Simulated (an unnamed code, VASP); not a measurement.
**Au in VASP and in the unnamed code**

```
Au
1.0
     3.04500    0.00000    0.00000
    -1.52250    2.63705    0.00000
     0.00000    0.00000    5.00200
Au
2
Cartesian
  0.0000 1.7580 3.7515
  1.5225 0.8790 1.2505
```

Change from the starting cell: strain +0.050 along x and y, +0.025 along z, atoms carried along.

Alike in both runs: task single point; functional PBEsol; k mesh 18 × 18 × 10; occupations gaussian, width 0.15 eV; no spin polarisation.

```csv
,VASP,unnamed code
version,VASP 6.6.1,unnamed code
potentials or method,"VASP PAW PBE potentials, release 64 (Au)","scalar-relativistic, plane waves, PAW"
plane-wave cutoff (eV),520,420
valence electrons in the cell,22,38
```

|  | VASP | unnamed code | unnamed code less VASP |
| --- | --- | --- | --- |
| gap on the k mesh at the Fermi level (eV) | none | none | - |
| pressure (GPa) | -17.6 | -17.5 | +0.12 |
| traceless stress, the component that is largest in VASP (GPa) | 0.67 | 0.68 | +0.011 |

VASP's potentials were made for PBE, not for PBEsol. A gap of «none» marks a metal or a gap that the smearing closes. VASP's potentials hold 22 valence electrons a cell and the unnamed code's 38, so a difference there can come from the potentials and not from the codes.

Spin-orbit coupling is off throughout.

Cost of the runs:

- unnamed code: 8.1 s of wall time on 1 thread of an Arm Neoverse V1, started by `dft run input.yaml --threads 1 --pin off --max-ram 2560MiB --backend cpu --events-out ev --progress --plain --runs-dir out`.

Each run was timed once on a shared host, so it is rough. A run may also have computed things that aren't shown. The unnamed code was a development build.
